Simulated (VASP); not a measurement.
Here is a VASP 6.6.1 calculation.

POSCAR

```
Pt
1.0
   -1.5704377197      1.5704377197      1.5704377197
    1.5704377197     -1.5704377197      1.5704377197
    1.5704377197      1.5704377197     -1.5704377197
Pt
1
Direct
    0.0000000000      0.0000000000      0.0000000000
```

INCAR.step1

```
ALGO     = Normal         # electronic algorithm
EDIFF    = 1E-5           # SCF threshold, eV
ENCUT    = 520            # plane-wave cutoff, eV
GGA      = PE             # functional
ISIF     = 2              # what is computed and relaxed
ISMEAR   = -1             # smearing method
LASPH    = True           # aspherical terms in the spheres
LCHARG   = False          # write CHGCAR
LREAL    = False          # projectors in reciprocal space
LWAVE    = True           # write WAVECAR
NBANDS   = 11             # bands
NELM     = 60             # most SCF steps
PREC     = Accurate       # precision mode
SIGMA    = 0.1            # smearing width, eV
```

INCAR.step2

```
AEXX     = 0.25           # exact-exchange fraction
ALGO     = Normal         # electronic algorithm
EDIFF    = 1E-7           # SCF threshold, eV
ENCUT    = 520            # plane-wave cutoff, eV
ISIF     = 2              # what is computed and relaxed
ISMEAR   = -1             # smearing method
ISTART   = 1            
LASPH    = True           # aspherical terms in the spheres
LCHARG   = False          # write CHGCAR
LHFCALC  = True           # exact exchange
LMIXTAU  = True         
LREAL    = False          # projectors in reciprocal space
LWAVE    = False          # write WAVECAR
METAGGA  = R2SCAN         # meta-GGA
NBANDS   = 11             # bands
NELM     = 60             # most SCF steps
PREC     = Accurate       # precision mode
PRECFOCK = Normal       
SIGMA    = 0.1            # smearing width, eV
```

KPOINTS

```
k-points
0
Gamma
  7 7 7
```

Potentials or basis: VASP PAW PBE potentials, release 64 (Pt).

Command:

```console
$ cat potpaw_PBE.64/Pt/POTCAR > POTCAR
$ cp INCAR.step1 INCAR
$ mpirun -np 1 vasp_std > vasp.out
$ cp INCAR.step2 INCAR
$ mpirun -np 1 vasp_std > vasp.out
```

Predict the pressure.

-7.3 GPa.

Predict the band gap on the k mesh.

zero (bands 5 and 6 overlap by 3.42 eV).

Caveat: the k points lie up to 0.40 Å⁻¹ apart, too coarse for converged energies and pressures of a metal; the PAW data sets were made with another functional, which shifts forces and pressure a little; spin-orbit coupling is left out, which moves the levels of the heavy elements.

The r2SCAN0 single point behind this took 29 min of wall time on one MPI rank of Intel Xeon Platinum 8259CL (Skylake/Cascade Lake). The host was shared with other jobs, which can slow a run.
